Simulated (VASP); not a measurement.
Crystal: HoO.

```
Ho O
1.0
     3.14743    0.00000    0.00000
    -1.57372    2.72576    0.00000
     0.00000    0.00000    5.24991
Ho O
1 1
Direct
  0.66667 0.33333 0.00000
  0.00000 0.00000 0.50000
```

The cell was generated, and may not be a known phase.

* Program: VASP 6.6.1
* Task: relaxation of cell and atoms
* Functional: PBE
* Potentials or basis: VASP PAW PBE potentials, release 64 (Ho_3, O), 4f in core
* Cutoff: 600 eV
* k mesh: 6 × 6 × 4
* Occupations: gaussian, width 0.1 eV
* Spin: no spin polarisation

At the start: pressure -10.1 GPa; volume 22.52 Å³/atom.

Task: Where does the relaxation end?

Result: Over 9 steps the energy falls by 2754.1 meV/atom and the volume is 14.22 Å³/atom (-36.8 %); space group P-6m2 (No. 187, to 0.1 Å) before and after.

Step by step:
```
step  energy change (eV)  largest force (eV/Å)  pressure (GPa)  volume (Å³)
   1              0.0000                0.0000          -10.07        45.04
   2             -4.8329                0.0000          -16.08        34.52
   3             -5.2570                0.0000          -13.40        32.55
   4             -5.3276                0.0000            2.21        28.39
   5             -5.4486                0.0000           -7.88        30.50
   6             -5.4535                0.0000           -6.62        30.16
   7             -5.4661                0.0000            8.11        27.03
   8             -5.4964                0.0000            0.61        28.39
   9             -5.5082                0.0000            0.01        28.45
```

Final structure:
```xyz
2
Lattice="3.2549 0.0000 0.0000 -1.6274 2.8188 0.0000 0.0000 0.0000 3.1008" Properties=species:S:1:pos:R:3 pbc="T T T"
Ho    1.6274    0.9396    3.1008
O    -1.6274    2.8188    1.5504
```

Caveat: the k points lie up to 0.51 Å⁻¹ apart in the final cell, too coarse for converged energies and pressures of a metal; the volume moved by over 15 % at a fixed basis, so the end points are rough; an odd number of electrons without spin polarisation forces a metal; a magnetic or distorted state may lie lower; the run has no spin polarisation.

Run time: the PBE cell relaxation behind this (2 atoms in its input) took 59 s of wall time on one MPI rank of AMD EPYC 9R45 (Zen 5). The command was `mpirun -np 1 vasp_std > vasp.out`. The host was shared with other jobs.
